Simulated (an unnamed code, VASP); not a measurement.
## BaZrO3: VASP beside the unnamed code

The input POSCAR:

```
BaZrO3
1.0
    4.2993502365      0.0000000000      0.0000000000
    0.0000000000      4.2993502365      0.0000000000
    0.0000000000      0.0000000000      3.9554022176
Ba Zr O
1 1 3
Direct
    0.5000000000      0.5000000000      0.5000000000
    0.0000000000      0.0000000000      0.0000000000
    0.5000000000      0.0000000000      0.0000000000
    0.0000000000      0.5000000000      0.0000000000
    0.0000000000      0.0000000000      0.5000000000
```

INCAR.step1

```
SYSTEM = BaZrO3
ALGO = Normal
EDIFF = 1E-4
ENCUT = 520
GGA = PE
ISMEAR = 0
LASPH = .TRUE.
LCHARG = .FALSE.
LREAL = .FALSE.
LWAVE = .TRUE.
NBANDS = 28
NELM = 60
PREC = Accurate
SIGMA = 0.05
```

Contents of INCAR.step2:

```
SYSTEM = BaZrO3
ALGO = Normal
EDIFF = 1E-7
ENCUT = 520
ISIF = 2
ISMEAR = 0
ISTART = 1
LASPH = .TRUE.
LCHARG = .TRUE.
LELF = .TRUE.
LMIXTAU = .TRUE.
LREAL = .FALSE.
LVHAR = .TRUE.
LWAVE = .FALSE.
METAGGA = R2SCAN
NBANDS = 28
NELM = 60
PREC = Accurate
SIGMA = 0.05
```

The input KPOINTS:

```
k-points
0
G
  6 6 6
  0 0 0
```

Input for the unnamed code:

```yaml
crystal:
  lattice:
    - [4.2993502365, 0.0, 0.0]
    - [0.0, 4.2993502365, 0.0]
    - [0.0, 0.0, 3.9554022176]
  atoms:
    - { symbol: Ba, position: [0.5, 0.5, 0.5] }
    - { symbol: Zr, position: [0.0, 0.0, 0.0] }
    - { symbol: O, position: [0.5, 0.0, 0.0] }
    - { symbol: O, position: [0.0, 0.5, 0.0] }
    - { symbol: O, position: [0.0, 0.0, 0.5] }
basis:
  ecutwfc: 500
kpoints:
  mp_grid: { grid: [6, 6, 6] }
hamiltonian:
  xc: r2scan
scf:
  occupations: { method: gaussian, width: 0.05 }
output:
  forces: true
  stress: true
  eigenvalues: true
```

Alike in both runs: task single point; functional r2SCAN; k mesh 6 × 6 × 6; occupations gaussian, width 0.05 eV; no spin polarisation.

|  | VASP | unnamed code |
| --- | --- | --- |
| version | VASP 6.6.1 | unnamed code |
| potentials or method | VASP PAW PBE potentials, release 64 (Ba_sv, Zr_sv, O) | scalar-relativistic, plane waves, PAW |
| plane-wave cutoff (eV) | 520 | 500 |
| valence electrons in the cell | 40 | 40 |

The unnamed code gave:

```
gap on the k mesh at the Fermi level (eV)                     : 3.48
least direct gap on the mesh (eV)                             : 3.58
pressure (GPa)                                                : 4.8
traceless stress, the component that is largest in VASP (GPa) : 15.99
```

Q: Estimate VASP's values.

A: gap on the k mesh at the Fermi level (eV): 3.42; least direct gap on the mesh (eV): 3.55; pressure (GPa): 5.9; traceless stress, the component that is largest in VASP (GPa): 16.35.

VASP's potentials were made for PBE, not for r2SCAN.

Neither program's run includes spin-orbit coupling.

How long it took:

- unnamed code: 9.8 s of wall time on 1 thread of a virtual AMD Turin (Zen 5), started by `dft run input.yaml --threads 1 --pin off --max-ram 2560MiB --backend cpu --events-out ev --progress --plain --runs-dir out`.

Each run was timed once on a host shared with other jobs, which can slow it. A time includes anything else that the run computed. The unnamed code was a development build. These times show the scale of the cost.
